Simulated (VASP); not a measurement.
Wanted: the native input for a VASP 6.6.1 run.

- Task: single point
- Functional: PBEsol
- Potentials or basis: VASP PAW PBE potentials, release 64 (Al, Si, P)
- Cutoff: 400 eV
- k mesh: 4 × 3 × 1
- Occupations: fermi-dirac, width 0.05 eV
- Spin: no spin polarisation
- Dipole correction: no
- Further INCAR settings: ALGO = Normal; EDIFF = 1e-06; NBANDS = 46

The structure of Al5Si6P5 (an interface model) lies in POSCAR:

```
Al5Si6P5
1.0
    2.7163950000     -2.7163950000      0.0000000000
    0.0000000000      0.0000000000      5.4327900000
  -10.9469770000    -10.9469770000      0.0000000000
Al Si P
5 6 5
Direct
    0.9752600000      0.9958600000      0.5053430000
    0.0213490000      0.0087120000      0.7456940000
    0.5044800000      0.4777230000      0.8758510000
    0.4885600000      0.4844200000      0.3722940000
    0.4866460000      0.5036490000      0.6203440000
    0.9995110000      0.9944680000      0.9913130000
    0.0382500000      0.9877930000      0.2516740000
    0.9867060000      0.2255640000      0.1178620000
    0.4913350000      0.7600870000      0.2524460000
    0.4630320000      0.4871000000      0.1244450000
    0.5251530000      0.7608490000      0.0016850000
    0.0039310000      0.2563520000      0.8783170000
    0.9833780000      0.2706870000      0.3706040000
    0.0099960000      0.2502950000      0.6232080000
    0.5178320000      0.7436350000      0.7587250000
    0.4864600000      0.7561610000      0.5030520000
```

These files were run (other wordings do the same):

INCAR

```
ALGO = Normal
EDIFF = 1E-6
ENCUT = 400
GGA = PS
GGA_COMPAT = False
ISIF = 2
ISMEAR = -1
LASPH = True
LCHARG = False
LREAL = False
LWAVE = False
NBANDS = 46
NELM = 120
PREC = Accurate
SIGMA = 0.05
```

KPOINTS

```
k-points
0
Gamma
  4 3 1
```

Potentials or basis: VASP PAW PBE potentials, release 64 (Al, Si, P).

Run with:

```console
$ cat potpaw_PBE.64/Al/POTCAR potpaw_PBE.64/Si/POTCAR potpaw_PBE.64/P/POTCAR > POTCAR
$ mpirun -np 1 vasp_std > vasp.out
```

It gave:

```json
{
  "Pressure": "2.0 GPa",
  "Largest force": "3.680 eV/Å",
  "Band gap on the k mesh": "0.31 eV (least direct gap 0.36 eV)"
}
```

Caveat: the PAW data sets were made with another functional, which shifts forces and pressure a little.

It took 45 s on 1 thread of Intel Xeon 8481C (shared host), peak memory 0.33 GiB.
